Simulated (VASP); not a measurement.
Wanted: the native input for a VASP 6.6.1 run.

```yaml
Task: single point
Functional: HSE06
Potentials_or_basis: VASP PAW PBE potentials, release 64 (B, Bi_d)
Cutoff: 520 eV
k_mesh: 4 × 4 × 4
Occupations: fermi-dirac, width 0.02 eV
Spin: non-collinear spin, zero start, spin-orbit coupling
Starting_moments: "[[0.0, 0.0, 0.0], [0.0, 0.0, 0.0]] μB"
Dipole_correction: no
Grid_for_exact_exchange_PRECFOCK: Normal
Further_INCAR_settings: ALGO = Normal; EDIFF = 1e-06; NBANDS = 30
Share_of_exact_exchange: 0.25
Screening_parameter: 0.2079 1/Å
```

Crystal: BiB.

```
CELL_PARAMETERS angstrom
0.00000 2.74487 2.74487
2.74487 0.00000 2.74487
2.74487 2.74487 0.00000
ATOMIC_POSITIONS crystal
B 0.00000 0.00000 0.00000
Bi 0.25000 0.25000 0.25000
```

One way to write it, as run:

POSCAR

```
BiB
1.0
    0.0000000000      2.7448744764      2.7448744764
    2.7448744764      0.0000000000      2.7448744764
    2.7448744764      2.7448744764      0.0000000000
B Bi
1 1
Direct
    0.0000000000      0.0000000000      0.0000000000
    0.2500000000      0.2500000000      0.2500000000
```

INCAR.step1

```
SYSTEM = BiB
  PREC = Accurate
  ENCUT = 520
  EDIFF = 1E-5
  ISMEAR = -1
  SIGMA = 0.02
  LREAL = .False.
  LASPH = .True.
  NELM = 150
  ALGO = Normal
  ISIF = 2
  LWAVE = .True.
  LCHARG = .False.
  LNONCOLLINEAR = .True.
  MAGMOM = 0 0 0 0 0 0
  LORBIT = 11
  LSORBIT = .True.
  GGA_COMPAT = .False.
  LORBMOM = .True.
  GGA = PE
  NBANDS = 30
```

INCAR.step2

```
SYSTEM = BiB
  PREC = Accurate
  ENCUT = 520
  EDIFF = 1E-6
  ISMEAR = -1
  SIGMA = 0.02
  LREAL = .False.
  LASPH = .True.
  NELM = 150
  ALGO = Normal
  ISIF = 2
  LWAVE = .False.
  LCHARG = .False.
  LNONCOLLINEAR = .True.
  MAGMOM = 0 0 0 0 0 0
  LORBIT = 11
  LSORBIT = .True.
  GGA_COMPAT = .False.
  LORBMOM = .True.
  GGA = PE
  LHFCALC = .True.
  HFSCREEN = 0.2079
  PRECFOCK = Normal
  ISTART = 1
  NBANDS = 30
```

KPOINTS

```
Automatic mesh
0
Gamma
  4 4 4
  0 0 0
```

Potentials or basis: VASP PAW PBE potentials, release 64 (B, Bi_d).

Run with:

```bash
$ cat potpaw_PBE.64/B/POTCAR potpaw_PBE.64/Bi_d/POTCAR > POTCAR
$ cp INCAR.step1 INCAR
$ mpirun -np 1 vasp_ncl > vasp.out
$ cp INCAR.step2 INCAR
$ mpirun -np 1 vasp_ncl > vasp.out
```

Results of the run:

```
Pressure                                              : -1.8 GPa
Net moment                                            : 0.00 μB per cell
Valence electrons inside the program's atomic spheres : B 1.66; Bi 13.08
```

Caveat: the k points lie up to 0.50 Å⁻¹ apart; the structure was generated, so it needn't be the stable form of BiB; the PAW data sets were made with another functional, which shifts forces and pressure a little.

It took 40 min on 1 thread of Oxide Virtual Turin-like Processor, on a shared host, peak memory 0.37 GiB.
